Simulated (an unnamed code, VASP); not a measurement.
# One calculation of Ti, two programs

INCAR

```
SYSTEM = Ti
ALGO     = Fast           ! electronic algorithm
EDIFF    = 1E-6           ! SCF threshold, eV
ENCUT    = 520            ! plane-wave cutoff, eV
GGA      = PS             ! functional
ISIF     = 2              ! what is computed and relaxed
ISMEAR   = 0              ! smearing method
LASPH    = .TRUE.         ! aspherical terms in the spheres
LCHARG   = .TRUE.         ! write CHGCAR
LELF     = .TRUE.         ! ELF
LREAL    = .FALSE.        ! projectors in reciprocal space
LVHAR    = .TRUE.       
LWAVE    = .FALSE.        ! write WAVECAR
NBANDS   = 12             ! bands
NELM     = 100            ! most SCF steps
PREC     = Accurate       ! precision mode
SIGMA    = 0.15           ! smearing width, eV
```

Contents of KPOINTS:

```
k-points
0
G
  26 26 26
  0 0 0
```

Contents of POSCAR:

```
Ti
1.0
    0.0000000000      2.0279211513      2.0380607571
    2.0279211513      0.0000000000      2.0380607571
    2.0279211513      2.0279211513      0.0000000000
Ti
1
Direct
    0.0000000000      0.0000000000      0.0000000000
```

Input for the unnamed code:

```yaml
crystal:
  lattice:
    - [0.0, 2.0279211513, 2.0380607571]
    - [2.0279211513, 0.0, 2.0380607571]
    - [2.0279211513, 2.0279211513, 0.0]
  atoms:
    - { symbol: Ti, position: [0.0, 0.0, 0.0] }
basis:
  ecutwfc: 420
kpoints:
  mp_grid: { grid: [26, 26, 26] }
hamiltonian:
  xc: pbesol
scf:
  occupations: { method: gaussian, width: 0.15 }
output:
  forces: true
  stress: true
  eigenvalues: true
```

Change from the starting cell: strain +0.0050 x Voigt [0, 0, 1, 0, 0, 0], atoms carried along.

Alike in both runs: task single point; functional PBEsol; k mesh 26 × 26 × 26; occupations gaussian, width 0.15 eV; no spin polarisation.

|  | VASP | unnamed code |
| --- | --- | --- |
| version | VASP 6.6.1 | unnamed code |
| potentials or method | VASP PAW PBE potentials, release 64 (Ti_sv) | scalar-relativistic, plane waves, PAW |
| plane-wave cutoff (eV) | 520 | 420 |
| valence electrons in the cell | 12 | 12 |

```csv
,VASP,unnamed code,unnamed code less VASP
gap on the k mesh at the Fermi level (eV),none,none,-
pressure (GPa),-0.8,-0.5,+0.28
"traceless stress, the component that is largest in VASP (GPa)",-0.12,-0.12,+0.001
```

VASP's potentials were made for PBE, not for PBEsol. A gap of «none» marks a metal or a gap that the smearing closes. The functional is the same, so the differences come from potentials, cutoffs and numerics.

Time and hardware:

- unnamed code: 33 s of wall time on 1 thread of an Intel Xeon at 2.5 GHz (Skylake/Cascade Lake), started by `dft run input.yaml --threads 1 --pin off --max-ram 2560MiB --backend cpu --events-out ev --progress --plain --runs-dir out`.

Each time is that of a single run on a host shared with other jobs, which can slow it. A run may also have computed things that aren't shown. The unnamed code was a development build. These times show the scale of the cost.
